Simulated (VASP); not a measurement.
# KTaO3 (Pm-3m) in VASP: notebook

The runs below take KTaO3 through single point, with PBE.

Everything below comes from runs of VASP 6.6.1. Logs are shortened: lines on timing, memory, paths and dates and some standing lists are left out, and cuts for length are marked.

## (1) The cell of the first run

It takes space group Pm-3m (No. 221, cubic). Conventional cell: a = 3.988 Å, b = 3.988 Å, c = 3.988 Å, α = 90.00°, β = 90.00°, γ = 90.00°. Within 2.6 Å of Ta (site symmetry m-3m) lie 6 O at 1.99 Å. Within 3.7 Å of K (site symmetry m-3m) lie 12 O at 2.82 Å and 8 Ta at 3.45 Å. Within 2.6 Å of O (site symmetry 4/mmm) lie 2 Ta at 1.99 Å.

## (2) Single point, PBE

Input file INCAR:

```
PREC     = Accurate       # precision mode
ENCUT    = 600            # plane-wave cutoff, eV
EDIFF    = 1E-6           # SCF threshold, eV
ISMEAR   = -1             # smearing method
SIGMA    = 0.02           # smearing width, eV
LREAL    = F              # projectors in reciprocal space
LASPH    = T              # aspherical terms in the spheres
NELM     = 120            # most SCF steps
ALGO     = Normal         # electronic algorithm
ISIF     = 2              # what is computed and relaxed
LWAVE    = F              # write WAVECAR
LCHARG   = F              # write CHGCAR
GGA      = PE             # functional
NBANDS   = 27             # bands
GGA_COMPAT= F
```

Input file KPOINTS:

```
regular mesh
0
Gamma
  6 6 6
```

Input file POSCAR:

```
KTaO3
1.0
    3.9883000000      0.0000000000      0.0000000000
    0.0000000000      3.9883000000      0.0000000000
    0.0000000000      0.0000000000      3.9883000000
Ta K O
1 1 3
Direct
    0.0000000000      0.0000000000      0.0000000000
    0.5000000000      0.5000000000      0.5000000000
    0.0000000000      0.0000000000      0.5000000000
    0.0000000000      0.5000000000      0.0000000000
    0.5000000000      0.0000000000      0.0000000000
```

Potentials or basis: VASP PAW PBE potentials, release 64 (Ta_pv, K_sv, O).

Started as:

```sh
$ cat potpaw_PBE.64/Ta_pv/POTCAR potpaw_PBE.64/K_sv/POTCAR potpaw_PBE.64/O/POTCAR > POTCAR
$ mpirun -np 1 vasp_std > vasp.out
```

OUTCAR:

```text
PREC = Accurate
   ENCUT = 600
   EDIFF = 1E-6
   ISMEAR = -1
   LREAL = F
   LASPH = T
   NELM = 120
   ISIF = 2
   GGA = PE

 ion  position               nearest neighbor table
   1  0.000  0.000  0.000-   3 1.99   4 1.99   5 1.99   3 1.99   4 1.99   5 1.99   2 3.45   2 3.45
                             2 3.45   2 3.45   2 3.45   2 3.45   2 3.45   2 3.45
   2  0.500  0.500  0.500-   3 2.82   4 2.82   5 2.82   4 2.82   5 2.82   3 2.82   5 2.82   5 2.82
                             3 2.82   4 2.82   4 2.82   3 2.82   1 3.45   1 3.45   1 3.45   1 3.45
   3  0.000  0.000  0.500-   1 1.99   1 1.99   2 2.82   2 2.82   2 2.82   2 2.82
   4  0.000  0.500  0.000-   1 1.99   1 1.99   2 2.82   2 2.82   2 2.82   2 2.82
   5  0.500  0.000  0.000-   1 1.99   1 1.99   2 2.82   2 2.82   2 2.82   2 2.82

  LATTYP: Found a simple cubic cell.
 ALAT       =     3.9883000000

  Lattice vectors:

 A1 = (   3.9883000000,   0.0000000000,   0.0000000000)
 A2 = (   0.0000000000,   3.9883000000,   0.0000000000)
 A3 = (   0.0000000000,   0.0000000000,   3.9883000000)

Analysis of symmetry for initial positions (statically):
=====================================================================
 Subroutine PRICEL returns:
 Original cell was already a primitive cell.

 Routine SETGRP: Setting up the symmetry group for a
 simple cubic supercell.

 Subroutine GETGRP returns: Found 48 space group operations
 (whereof 48 operations were pure point group operations)
 out of a pool of 48 trial point group operations.

The static configuration has the point symmetry O_h .

Analysis of symmetry for dynamics (positions and initial velocities):
=====================================================================
 Subroutine PRICEL returns:
 Original cell was already a primitive cell.

 Routine SETGRP: Setting up the symmetry group for a
 simple cubic supercell.

 Subroutine GETGRP returns: Found 48 space group operations
 (whereof 48 operations were pure point group operations)
 out of a pool of 48 trial point group operations.

The dynamic configuration has the point symmetry O_h .

 Subroutine INISYM returns: Found 48 space group operations
 (whereof 48 operations are pure point group operations),
 and found     1 'primitive' translations

----------------------------------------------------------------------------------------
[... 93 lines left out ...]
   NELM   =    120;   NELMIN=  2; NELMDL= -5     # of ELM steps
   EDIFF  = 0.1E-05   stopping-criterion for ELM
   LREAL  =      F    real-space projection
   EDIFFG = 0.1E-04   stopping-criterion for IOM
   NSW    =      0    number of steps for IOM
   IBRION =     -1    ionic relax: 0-MD 1-quasi-New 2-CG
   NFREE  =      0    steps in history (QN), initial steepest desc. (CG)
   ISIF   =      2    stress and relaxation
   ISYM   =      2    0-nonsym 1-usesym 2-fastsym
   POTIM  = 0.5000    time-step for ionic-motion
   TEBEG  =    0.0;   TEEND  =   0.0 temperature during run
   PSTRESS=    0.0 pullay stress
   NELECT =      38.0000    total number of electrons
   NUPDOWN=      -1.0000    fix difference up-down
   EMIN   =  10.00;   EMAX   =-10.00  energy-range for DOS
   EFERMI =   0.00;   METHOD = LEGACY
   ISMEAR =    -1;   SIGMA  =   0.02  broadening in eV -4-tet -1-fermi 0-gaus
   EFERMI_NEDOS =   21; number of points for ismear=-14 and -15
   IALGO  =     38    algorithm
   IMIX   =      4    mixing-type and parameters
     AMIX     =   0.40;   BMIX     =  1.00
     AMIX_MAG =   1.60;   BMIX_MAG =  1.00
  volume/ion in A,a.u.               =      12.69        85.62
  Fermi-wavevector in a.u.,A,eV,Ry     =   1.380008  2.607837 25.911228  1.904422
  Thomas-Fermi vector in A             =   2.504925
   LORBIT       =      0    0 simple, 1 ext, 2 COOP (PROOUT), +10 PAW based schemes
   GGA     = PE    functional components
   LHFCALC =     F    Hartree Fock is set to
   AEXX    =    0.0000 exact exchange contribution
   IVDW    =     0    specifies the selected vdW correction
   LEPSILON=     F    determine dielectric tensor
   LRPA    =     F    only Hartree local field effects (RPA)
 non-spin polarized calculation
  energy-cutoff  :      600.00
  volume of cell :       63.44
 maximum number of plane-waves:      2176
 NGX is ok and might be reduce to    32

 number of electron      37.9999990 magnetization

 Free energy of the ion-electron system (eV)
  ---------------------------------------------------
  ext. energy  EPLUGINS =         0.00000000
  ---------------------------------------------------
  free energy    TOTEN  =       -41.03717589 eV

  energy without entropy =      -41.03717589  energy(sigma->0) =      -41.03717589

 E-fermi :   2.3630     XC(G=0): -10.8737

 val. band max:        1.8006953123   @ k =   0.5000   0.5000   0.5000
 cond. band min:       3.9768487110   @ k =   0.0000   0.0000   0.0000
 fundamental gap:      2.1761533987
 Fermi energy:         2.3630006155

 k-point     1 :       0.0000    0.0000    0.0000
  band No.  band energies     occupation
      1     -32.3237      2.00000
      2     -32.3237      2.00000
      3     -32.3237      2.00000
      4     -25.5208      2.00000
      5     -15.7511      2.00000
      6     -15.0442      2.00000
[... 589 lines left out ...]
     26      12.6633      0.00000
     27      13.9896      0.00000

------------------------ aborting loop because EDIFF is reached ----------------------------------------

  FORCE on cell =-STRESS in cart. coord.  units (eV):
  Direction    XX          YY          ZZ          XY          YZ          ZX
  --------------------------------------------------------------------------------------
  -------------------------------------------------------------------------------------
  Total        2.3370679      2.3370679      2.3370679      0.0000000      0.0000000      0.0000000
  in kB       59.0226157     59.0226157     59.0226157      0.0000000      0.0000000      0.0000000
  external PRESSURE =      59.0226157 kB  Pullay stress =       0.0000000 kB

 VOLUME and BASIS-vectors are now :
 -----------------------------------------------------------------------------
  energy-cutoff  :      600.00
  volume of cell :       63.44
      direct lattice vectors                 reciprocal lattice vectors
     3.988300000  0.000000000  0.000000000     0.250733395  0.000000000  0.000000000
     0.000000000  3.988300000  0.000000000     0.000000000  0.250733395  0.000000000
     0.000000000  0.000000000  3.988300000     0.000000000  0.000000000  0.250733395

 POSITION                                       TOTAL-FORCE (eV/Angst)
 -----------------------------------------------------------------------------------
      0.00000      0.00000      0.00000         0.000000      0.000000      0.000000
      1.99415      1.99415      1.99415         0.000000      0.000000      0.000000
      0.00000      0.00000      1.99415         0.000000      0.000000      0.000000
      0.00000      1.99415      0.00000         0.000000      0.000000      0.000000
      1.99415      0.00000      0.00000         0.000000      0.000000      0.000000
 -----------------------------------------------------------------------------------
    total drift:                                0.000000      0.000000     -0.000000

  FREE ENERGIE OF THE ION-ELECTRON SYSTEM (eV)
  ---------------------------------------------------
  free  energy   TOTEN  =       -41.0371758867 eV

  energy  without entropy=      -41.0371758867  energy(sigma->0) =      -41.03717589
```

OSZICAR:

```text
N       E                     dE             d eps       ncg     rms          rms(c)
DAV:   1     0.345673293635E+03    0.34567E+03   -0.22243E+04  1080   0.157E+03
DAV:   2    -0.277570951337E+02   -0.37343E+03   -0.36374E+03  1265   0.430E+02
DAV:   3    -0.488784094064E+02   -0.21121E+02   -0.21014E+02  1506   0.968E+01
DAV:   4    -0.495876518749E+02   -0.70924E+00   -0.70756E+00  1757   0.118E+01
DAV:   5    -0.495960281134E+02   -0.83762E-02   -0.83741E-02  1433   0.106E+00    0.340E+01
DAV:   6    -0.412622995845E+02    0.83337E+01   -0.34732E+01  1308   0.397E+01    0.130E+01
DAV:   7    -0.411023795385E+02    0.15992E+00   -0.17185E+00  1413   0.848E+00    0.921E+00
DAV:   8    -0.410572700532E+02    0.45109E-01   -0.39744E-01  1320   0.527E+00    0.295E+00
DAV:   9    -0.410386767306E+02    0.18593E-01   -0.33696E-02  1337   0.145E+00    0.474E-01
DAV:  10    -0.410371585310E+02    0.15182E-02   -0.13867E-02  1435   0.755E-01    0.843E-02
DAV:  11    -0.410371431918E+02    0.15339E-04   -0.99938E-04  1470   0.197E-01    0.308E-02
DAV:  12    -0.410371720804E+02   -0.28889E-04   -0.48680E-05  1405   0.590E-02    0.967E-03
DAV:  13    -0.410371758584E+02   -0.37779E-05   -0.59719E-06  1420   0.197E-02    0.475E-03
DAV:  14    -0.410371758867E+02   -0.28278E-07   -0.94210E-07   986   0.649E-03
   1 F= -.41037176E+02 E0= -.41037176E+02  d E =-.283714E-13
```

stdout:

```text
POSCAR found type information on POSCAR TaK O
 POSCAR found :  3 types and       5 ions
 scaLAPACK will be used
 LDA part: xc-table for (Slater+PW92), standard interpolation
 POSCAR, INCAR and KPOINTS ok, starting setup
 FFT: planning ... GRIDC
 FFT: planning ... GRID_SOFT
 FFT: planning ... GRID
 WAVECAR not read
 entering main loop
```

It took 37 s on 1 thread of Intel Xeon 8481C, shared host; peak memory 0.2 GiB.

What came out:

- Free energy: -41.0372 eV
- Pressure: 5.9 GPa
- Band gap on the k mesh: 2.18 eV (least direct gap 2.80 eV)

Caveat: the cell stands under pressure; spin-orbit coupling is left out, which moves the levels of the heavy elements. A k mesh can miss the band edges.

## (3) Single point, PBE, non-collinear spin, zero start, spin-orbit coupling

Input file INCAR:

```
  PREC = Accurate
  ENCUT = 700
  EDIFF = 1E-6
  ISMEAR = -1
  SIGMA = 0.05
  LREAL = False
  LASPH = True
  NELM = 200
  ALGO = Normal
  ISIF = 2
  LWAVE = False
  LCHARG = False
  LNONCOLLINEAR = True
  MAGMOM = 0 0 0 0 0 0 0 0 0 0 0 0 0 0 0
  LORBIT = 11
  LSORBIT = True
  GGA_COMPAT = False
  LORBMOM = True
  LMAXMIX = 4
  GGA = PE
  NBANDS = 55
```

Input file KPOINTS:

```
regular mesh
0
Gamma
  5 5 5
```

POSCAR is that of step 2.

Potentials or basis: VASP PAW PBE potentials, release 64 (Ta_sv_GW, K_sv, O).

Started as:

```sh
$ cat potpaw_PBE.64/Ta_sv_GW/POTCAR potpaw_PBE.64/K_sv/POTCAR potpaw_PBE.64/O/POTCAR > POTCAR
$ mpirun -np 1 vasp_ncl > vasp.out
```

OUTCAR:

```text
PREC = Accurate
   ENCUT = 700
   EDIFF = 1E-6
   ISMEAR = -1
   LREAL = False
   LASPH = True
   NELM = 200
   ISIF = 2
   LNONCOLLINEAR = True
   LORBIT = 11
   LSORBIT = True
   GGA = PE

 ion  position               nearest neighbor table
   1  0.000  0.000  0.000-   3 1.99   4 1.99   5 1.99   3 1.99   4 1.99   5 1.99   2 3.45   2 3.45
                             2 3.45   2 3.45   2 3.45   2 3.45   2 3.45   2 3.45
   2  0.500  0.500  0.500-   3 2.82   4 2.82   5 2.82   4 2.82   5 2.82   3 2.82   5 2.82   5 2.82
                             3 2.82   4 2.82   4 2.82   3 2.82   1 3.45   1 3.45   1 3.45   1 3.45
   3  0.000  0.000  0.500-   1 1.99   1 1.99   2 2.82   2 2.82   2 2.82   2 2.82
   4  0.000  0.500  0.000-   1 1.99   1 1.99   2 2.82   2 2.82   2 2.82   2 2.82
   5  0.500  0.000  0.000-   1 1.99   1 1.99   2 2.82   2 2.82   2 2.82   2 2.82

  LATTYP: Found a simple cubic cell.
 ALAT       =     3.9883000000

  Lattice vectors:

 A1 = (   3.9883000000,   0.0000000000,   0.0000000000)
 A2 = (   0.0000000000,   3.9883000000,   0.0000000000)
 A3 = (   0.0000000000,   0.0000000000,   3.9883000000)

Analysis of symmetry for initial positions (statically):
=====================================================================
 Subroutine PRICEL returns:
 Original cell was already a primitive cell.

 Routine SETGRP: Setting up the symmetry group for a
 simple cubic supercell.

 Subroutine GETGRP returns: Found 48 space group operations
 (whereof 48 operations were pure point group operations)
 out of a pool of 48 trial point group operations.

The static configuration has the point symmetry O_h .

Analysis of symmetry for dynamics (positions and initial velocities):
=====================================================================
 Subroutine PRICEL returns:
 Original cell was already a primitive cell.

 Routine SETGRP: Setting up the symmetry group for a
 simple cubic supercell.

 Subroutine GETGRP returns: Found 48 space group operations
 (whereof 48 operations were pure point group operations)
 out of a pool of 48 trial point group operations.
[... 783 lines left out ...]
  4         0.000   0.000   0.000   0.000
  5        -0.000   0.000   0.000  -0.000
 ------------------------------------------------
           -0.000   0.000   0.000   0.000

 Spin-Orbit-Coupling matrix elements

 Ion:    1  E_soc:     -2.6803492
 l=   1
     0.0000000    -0.4378925    -0.4378925
    -0.4378925     0.0000000    -0.4378925
    -0.4378925    -0.4378925     0.0000000
 l=   2
     0.0000000    -0.0017546     0.0000000    -0.0017546    -0.0070433
    -0.0017546     0.0000000    -0.0052825    -0.0017546    -0.0017608
     0.0000000    -0.0052825     0.0000000    -0.0052825     0.0000000
    -0.0017546    -0.0017546    -0.0052825     0.0000000    -0.0017608
    -0.0070433    -0.0017608     0.0000000    -0.0017608     0.0000000
 l=   3
     0.0000000    -0.0000009     0.0000000     0.0000000     0.0000000     0.0000007    -0.0000400
    -0.0000009     0.0000000    -0.0000014     0.0000000    -0.0000014    -0.0000023    -0.0000009
     0.0000000    -0.0000014     0.0000000    -0.0000306     0.0000079    -0.0000022     0.0000000
     0.0000000     0.0000000    -0.0000306     0.0000000    -0.0000306     0.0000000     0.0000000
[... 69 lines left out ...]
 l=   2
     0.0000000     0.0000000     0.0000000     0.0000000     0.0000000
     0.0000000     0.0000000     0.0000000     0.0000000     0.0000000
     0.0000000     0.0000000     0.0000000     0.0000000     0.0000000
     0.0000000     0.0000000     0.0000000     0.0000000     0.0000000
     0.0000000     0.0000000     0.0000000     0.0000000     0.0000000
 l=   3
     0.0000000     0.0000000     0.0000000     0.0000000     0.0000000     0.0000000     0.0000000
     0.0000000     0.0000000     0.0000000     0.0000000     0.0000000     0.0000000     0.0000000
     0.0000000     0.0000000     0.0000000     0.0000000     0.0000000     0.0000000     0.0000000
     0.0000000     0.0000000     0.0000000     0.0000000     0.0000000     0.0000000     0.0000000
     0.0000000     0.0000000     0.0000000     0.0000000     0.0000000     0.0000000     0.0000000
     0.0000000     0.0000000     0.0000000     0.0000000     0.0000000     0.0000000     0.0000000
     0.0000000     0.0000000     0.0000000     0.0000000     0.0000000     0.0000000     0.0000000

 total charge

# of ion       s       p       d       f       tot
--------------------------------------------------
    1        3.177   6.111   1.983   0.242  11.514
    2        1.962   5.609   0.048   0.000   7.619
    3        1.559   3.526   0.000   0.000   5.085
    4        1.559   3.526   0.000   0.000   5.085
    5        1.559   3.526   0.000   0.000   5.085
--------------------------------------------------
tot          9.815  22.299   2.032   0.242  34.388

 magnetization (x)

# of ion       s       p       d       f       tot
--------------------------------------------------
    1       -0.000  -0.000   0.000  -0.000  -0.000
    2        0.000   0.000   0.000   0.000   0.000
    3       -0.000  -0.000   0.000   0.000  -0.000
    4       -0.000   0.000   0.000   0.000  -0.000
    5        0.000   0.000   0.000   0.000   0.000
--------------------------------------------------
tot         -0.000  -0.000   0.000  -0.000  -0.000

 magnetization (y)

# of ion       s       p       d       f       tot
--------------------------------------------------
    1        0.000   0.000   0.000  -0.000   0.000
    2        0.000   0.000   0.000   0.000   0.000
    3       -0.000  -0.000   0.000   0.000  -0.000
    4        0.000   0.000   0.000   0.000   0.000
    5        0.000   0.000   0.000   0.000   0.000
--------------------------------------------------
tot          0.000   0.000   0.000  -0.000   0.000

 magnetization (z)

# of ion       s       p       d       f       tot
--------------------------------------------------
    1       -0.000  -0.000   0.000  -0.000  -0.000
    2        0.000   0.000   0.000   0.000   0.000
    3        0.000   0.000   0.000   0.000   0.000
    4        0.000  -0.000   0.000   0.000  -0.000
    5       -0.000   0.000   0.000   0.000   0.000
--------------------------------------------------
tot         -0.000  -0.000   0.000  -0.000  -0.000
```

stdout:

```text
POSCAR found type information on POSCAR TaK O
 POSCAR found :  3 types and       5 ions
 scaLAPACK will be used
 LDA part: xc-table for (Slater+PW92), standard interpolation
 POSCAR, INCAR and KPOINTS ok, starting setup
 FFT: planning ... GRIDC
 FFT: planning ... GRID_SOFT
 FFT: planning ... GRID
 WAVECAR not read
 entering main loop
```

It took 3.7 min on 1 thread of AMD EPYC 7R43 (Zen 3), shared host; peak memory 0.39 GiB.

What came out:

| Quantity | Value |
| --- | --- |
| Free energy | -44.9570 eV |
| Pressure | 5.6 GPa |
| Net moment | 0.00 μB per cell |
| Valence electrons inside the program's atomic spheres | Ta 11.51; K 7.62; O 5.08 |

Moments on the atoms (μB; x, y, z):
```
Ta  0.00 0.00 0.00
K   0.00 0.00 0.00
O   0.00 0.00 0.00
O   0.00 0.00 0.00
O   0.00 0.00 0.00
```

Caveat: the cell stands under pressure.
